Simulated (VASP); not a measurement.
# CdAu (Pm-3m) in VASP: relaxation of cell and atoms with LDA

Aim: the relaxation of cell and atoms of CdAu with LDA.

All numbers are computed with VASP 6.6.1; they aren't measurements. Logs are shortened: lines on timing, memory, paths and dates and some standing lists are left out, and cuts for length are marked.

### 1 The cell of the first run

Symmetry: Pm-3m, No. 221, cubic system. The conventional cell has a = 3.340 Å, b = 3.340 Å, c = 3.340 Å, α = 90.00°, β = 90.00°, γ = 90.00°. Cd (site symmetry m-3m) has 8 Au at 2.89 Å and 6 Cd at 3.34 Å within 3.8 Å. Within 3.8 Å of Au (site symmetry m-3m) lie 8 Cd at 2.89 Å and 6 Au at 3.34 Å.

### 2 Relaxation of cell and atoms, LDA

Input file INCAR:

```
SYSTEM = CdAu
PREC = Accurate ; ENCUT = 630
EDIFF = 1E-7 ; ISMEAR = 0
SIGMA = 0.1 ; LREAL = .False.
LASPH = .True. ; NELM = 120
ALGO = Normal ; ISIF = 3
LWAVE = .False. ; LCHARG = .False.
GGA = CA ; IBRION = 2
NSW = 100 ; EDIFFG = -0.005
GGA_COMPAT = .False. ; NELMIN = 4
```

Input file KPOINTS:

```
Automatic mesh
0
Gamma
  12 12 12
  0 0 0
```

Input file POSCAR:

```
CdAu
1.0
    3.3400000000      0.0000000000      0.0000000000
    0.0000000000      3.3400000000      0.0000000000
    0.0000000000      0.0000000000      3.3400000000
Cd Au
1 1
Direct
    0.5000000000      0.5000000000      0.5000000000
    0.0000000000      0.0000000000      0.0000000000
```

Potentials or basis: VASP PAW LDA potentials, release 64 (Cd_sv_GW, Au_sv_GW).

Launch:

```bash
$ cat potpaw_LDA.64/Cd_sv_GW/POTCAR potpaw_LDA.64/Au_sv_GW/POTCAR > POTCAR
$ mpirun -np 1 vasp_std > vasp.out
```

OUTCAR:

```text
SYSTEM = CdAu
   PREC = Accurate
   ENCUT = 630
   EDIFF = 1E-7
   ISMEAR = 0
   LREAL = .False.
   LASPH = .True.
   NELM = 120
   ISIF = 3
   GGA = CA
   IBRION = 2
   NSW = 100
   EDIFFG = -0.005
   NELMIN = 4

 ion  position               nearest neighbor table
   1  0.500  0.500  0.500-   2 2.89   2 2.89   2 2.89   2 2.89   2 2.89   2 2.89   2 2.89   2 2.89

   2  0.000  0.000  0.000-   1 2.89   1 2.89   1 2.89   1 2.89   1 2.89   1 2.89   1 2.89   1 2.89

  LATTYP: Found a simple cubic cell.
 ALAT       =     3.3400000000

  Lattice vectors:

 A1 = (   3.3400000000,   0.0000000000,   0.0000000000)
 A2 = (   0.0000000000,   3.3400000000,   0.0000000000)
 A3 = (   0.0000000000,   0.0000000000,   3.3400000000)

Analysis of symmetry for initial positions (statically):
=====================================================================
 Subroutine PRICEL returns:
 Original cell was already a primitive cell.

 Routine SETGRP: Setting up the symmetry group for a
 simple cubic supercell.

 Subroutine GETGRP returns: Found 48 space group operations
 (whereof 48 operations were pure point group operations)
 out of a pool of 48 trial point group operations.

The static configuration has the point symmetry O_h .

Analysis of symmetry for dynamics (positions and initial velocities):
=====================================================================
 Subroutine PRICEL returns:
 Original cell was already a primitive cell.

 Routine SETGRP: Setting up the symmetry group for a
 simple cubic supercell.

 Subroutine GETGRP returns: Found 48 space group operations
 (whereof 48 operations were pure point group operations)
 out of a pool of 48 trial point group operations.

The dynamic configuration has the point symmetry O_h .

 Subroutine INISYM returns: Found 48 space group operations
 (whereof 48 operations are pure point group operations),
 and found     1 'primitive' translations

----------------------------------------------------------------------------------------

                                     Primitive cell

  volume of cell :      37.2597

  direct lattice vectors                    reciprocal lattice vectors
     3.340000000  0.000000000  0.000000000     0.299401198  0.000000000  0.000000000
     0.000000000  3.340000000  0.000000000     0.000000000  0.299401198  0.000000000
     0.000000000  0.000000000  3.340000000     0.000000000  0.000000000  0.299401198

  length of vectors
     3.340000000  3.340000000  3.340000000     0.299401198  0.299401198  0.299401198

  position of ions in fractional coordinates (direct lattice)
     0.500000000  0.500000000  0.500000000
     0.000000000  0.000000000  0.000000000

  ion indices of the primitive-cell ions
   primitive index   ion index
                 1           1
                 2           2

----------------------------------------------------------------------------------------

 KPOINTS: Automatic mesh

Automatic generation of k-mesh.
 Grid dimensions read from file:
 generate k-points for:   12   12   12

 Generating k-lattice:

  Cartesian coordinates                     Fractional coordinates (reciprocal lattice)
     0.024950100  0.000000000  0.000000000     0.083333333  0.000000000  0.000000000
     0.000000000  0.024950100  0.000000000     0.000000000  0.083333333  0.000000000
     0.000000000  0.000000000  0.024950100     0.000000000  0.000000000  0.083333333

  Length of vectors
     0.024950100  0.024950100  0.024950100

  Shift w.r.t. Gamma in fractional coordinates (k-lattice)
     0.000000000  0.000000000  0.000000000

 Subroutine IBZKPT returns following result:
 ===========================================

 Found     84 irreducible k-points:

 Following reciprocal coordinates:
            Coordinates               Weight
  0.000000  0.000000  0.000000      1.000000
  0.083333  0.000000  0.000000      6.000000
  0.166667  0.000000  0.000000      6.000000
  0.250000  0.000000  0.000000      6.000000
  0.333333  0.000000  0.000000      6.000000
  0.416667  0.000000  0.000000      6.000000
[... 16 lines left out ...]
  0.333333  0.333333  0.000000     12.000000
  0.416667  0.333333  0.000000     24.000000
 [... further k-points ...]
   k-points           NKPTS =     84   k-points in BZ     NKDIM =     84   number of bands    NBANDS=     23
   number of dos      NEDOS =    301   number of ions     NIONS =      2
   total plane-waves  NPLWV =  21952
   dimension x,y,z NGX =    28 NGY =   28 NGZ =   28
   dimension x,y,z NGXF=    56 NGYF=   56 NGZF=   56
   ions per type =               1   1
   NGX,Y,Z   is equivalent  to a cutoff of  13.94, 13.94, 13.94 a.u.
   NGXF,Y,Z  is equivalent  to a cutoff of  27.87, 27.87, 27.87 a.u.
 SYSTEM =  CdAu
   PREC   = accura    normal or accurate (medium, high low for compatibility)
   ISTART =      0    job   : 0-new  1-cont  2-samecut
   ICHARG =      2    charge: 1-file 2-atom 10-const
   ISPIN  =      1    spin polarized calculation?
   LNONCOLLINEAR =      F non collinear calculations
   LSORBIT =      F    spin-orbit coupling
   LASPH  =      T    aspherical Exc in radial PAW
   ENCUT  =  630.0 eV  46.30 Ry    6.80 a.u.   6.84  6.84  6.84*2*pi/ulx,y,z
   NELM   =    120;   NELMIN=  4; NELMDL= -5     # of ELM steps
   EDIFF  = 0.1E-06   stopping-criterion for ELM
   LREAL  =      F    real-space projection
   EDIFFG = -.5E-02   stopping-criterion for IOM
   NSW    =    100    number of steps for IOM
   IBRION =      2    ionic relax: 0-MD 1-quasi-New 2-CG
   NFREE  =      1    steps in history (QN), initial steepest desc. (CG)
   ISIF   =      3    stress and relaxation
   ISYM   =      2    0-nonsym 1-usesym 2-fastsym
   POTIM  = 0.5000    time-step for ionic-motion
   TEBEG  =    0.0;   TEEND  =   0.0 temperature during run
   PSTRESS=    0.0 pullay stress
   NELECT =      39.0000    total number of electrons
   NUPDOWN=      -1.0000    fix difference up-down
   EMIN   =  10.00;   EMAX   =-10.00  energy-range for DOS
   EFERMI =   0.00;   METHOD = LEGACY
   ISMEAR =     0;   SIGMA  =   0.10  broadening in eV -4-tet -1-fermi 0-gaus
   EFERMI_NEDOS =   21; number of points for ismear=-14 and -15
   IALGO  =     38    algorithm
   IMIX   =      4    mixing-type and parameters
     AMIX     =   0.40;   BMIX     =  1.00
     AMIX_MAG =   1.60;   BMIX_MAG =  1.00
  volume/ion in A,a.u.               =      18.63       125.72
  Fermi-wavevector in a.u.,A,eV,Ry     =   1.662200  3.141102 37.591649  2.762908
  Thomas-Fermi vector in A             =   2.749131
   LORBIT       =      0    0 simple, 1 ext, 2 COOP (PROOUT), +10 PAW based schemes
   GGA     = CA    functional components
   LHFCALC =     F    Hartree Fock is set to
   AEXX    =    0.0000 exact exchange contribution
   IVDW    =     0    specifies the selected vdW correction
   LEPSILON=     F    determine dielectric tensor
   LRPA    =     F    only Hartree local field effects (RPA)
 conjugate gradient relaxation of ions
 non-spin polarized calculation
 Gauss-broadening in eV      SIGMA  =   0.10
  energy-cutoff  :      630.00
  volume of cell :       37.26
 maximum number of plane-waves:      1357
 NGX is ok and might be reduce to    28

--------------------------------------- Ionic step        1  -------------------------------------------

 number of electron      38.9999981 magnetization

 Free energy of the ion-electron system (eV)
  ---------------------------------------------------
  ext. energy  EPLUGINS =         0.00000000
  ---------------------------------------------------
  free energy    TOTEN  =        -5.66543385 eV

  energy without entropy =       -5.66274242  energy(sigma->0) =       -5.66408814

------------------------ aborting loop because EDIFF is reached ----------------------------------------

  FORCE on cell =-STRESS in cart. coord.  units (eV):
  Direction    XX          YY          ZZ          XY          YZ          ZX
  --------------------------------------------------------------------------------------
  -------------------------------------------------------------------------------------
  Total       -1.3938565     -1.3938565     -1.3938565     -0.0000000     -0.0000000      0.0000000
  in kB      -59.9362067    -59.9362067    -59.9362067     -0.0000000     -0.0000000      0.0000000
  external PRESSURE =     -59.9362067 kB  Pullay stress =       0.0000000 kB
[... 165 lines left out ...]
  energy  without entropy=       -5.7003333858  energy(sigma->0) =       -5.70148773

--------------------------------------- Ionic step        6  -------------------------------------------

 number of electron      39.0000003 magnetization

 Free energy of the ion-electron system (eV)
  ---------------------------------------------------
  ext. energy  EPLUGINS =         0.00000000
  ---------------------------------------------------
  free energy    TOTEN  =        -5.70264563 eV

  energy without entropy =       -5.70034138  energy(sigma->0) =       -5.70149350

 E-fermi :   8.3746     XC(G=0): -13.1334

 val. band max:        8.3542310034   @ k =   0.3333   0.2500   0.0000
 cond. band min:       8.3994006162   @ k =   0.3333   0.1667   0.1667
 fundamental gap:      0.0451696128
 Fermi energy:         8.3745645331

 k-point     1 :       0.0000    0.0000    0.0000
  band No.  band energies     occupation
      1     -97.4145      2.00000
      2     -93.9837      2.00000
      3     -55.3565      2.00000
      4     -55.3565      2.00000
      5     -55.3565      2.00000
      6     -49.0125      2.00000
[... 613 lines left out ...]
     22      13.3373      0.00000
     23      18.9368      0.00000

 [... further k-points ...]

------------------------ aborting loop because EDIFF is reached ----------------------------------------

  FORCE on cell =-STRESS in cart. coord.  units (eV):
  Direction    XX          YY          ZZ          XY          YZ          ZX
  --------------------------------------------------------------------------------------
  -------------------------------------------------------------------------------------
  Total       -0.0084398     -0.0084398     -0.0084398      0.0000000      0.0000000     -0.0000000
  in kB       -0.3822066     -0.3822066     -0.3822066      0.0000000      0.0000000     -0.0000000
  external PRESSURE =      -0.3822066 kB  Pullay stress =       0.0000000 kB
[... 17 lines left out ...]
  FREE ENERGIE OF THE ION-ELECTRON SYSTEM (eV)
  ---------------------------------------------------
  free  energy   TOTEN  =        -5.7026456260 eV

  energy  without entropy=       -5.7003413796  energy(sigma->0) =       -5.70149350

 reached required accuracy - stopping structural energy minimisation
```

It took 5.9 min on 1 thread of Intel Xeon Platinum 8259CL at 2.50GHz (Skylake/Cascade Lake), shared host; peak memory 0.26 GiB.

Results:

| Item | Value |
| --- | --- |
| Free energy | -5.7026 eV |
| Relaxed volume | 17.69 Å³/atom |
| Relaxed cell | a = 3.283 Å, b = 3.283 Å, c = 3.283 Å, α = 90.00°, β = 90.00°, γ = 90.00° |
| Space group after relaxing (to 0.1 Å) | Pm-3m (No. 221) |
| Energy gained by relaxing | 18.6 meV/atom |
| Ionic steps | 6 |
| Pressure after relaxing | 0.0 GPa |
| Band gap on the k mesh | zero (an odd number of electrons rules out a gap without spin polarisation) |

The path:
| step | energy change (eV) | largest force (eV/Å) | pressure (GPa) | volume (Å³) |
| --- | --- | --- | --- | --- |
| 1 | 0.0000 | 0.0000 | -5.99 | 37.26 |
| 2 | 0.0032 | 0.0000 | 7.80 | 33.63 |
| 3 | -0.0372 | 0.0000 | -0.08 | 35.40 |
| 4 | -0.0372 | 0.0000 | 0.07 | 35.36 |
| 5 | -0.0372 | 0.0000 | -0.07 | 35.40 |
| 6 | -0.0372 | 0.0000 | -0.04 | 35.38 |

Final structure:
```
Cd Au
1.0
     3.28282    0.00000    0.00000
     0.00000    3.28282    0.00000
     0.00000    0.00000    3.28282
Cd Au
1 1
Direct
  0.50000 0.50000 0.50000
  0.00000 0.00000 0.00000
```

Levels at points of the mesh, in eV from the Fermi level:
```tsv
k point	band 16	band 17	band 18	band 19	band 20	band 21	band 22	band 23
(0.00, 0.00, 0.00)	-5.18	-3.79	-3.79	-3.79	4.72	4.72	4.72	8.53
(0.50, 0.00, 0.00)	-5.08	-4.87	-4.87	-4.07	-2.74	10.79	10.79	11.00
(0.50, 0.50, 0.00)	-3.96	-3.96	-3.39	-1.89	-1.89	0.53	2.54	11.08
(0.50, 0.50, 0.50)	-6.08	-3.34	-3.34	1.97	2.20	3.99	3.99	3.99
```

Caveat: spin-orbit coupling is left out, which moves the levels of the heavy elements. LDA usually gives volumes a few per cent too small.

The gap in the log of VASP goes by the Fermi energy; the results here count the filled bands.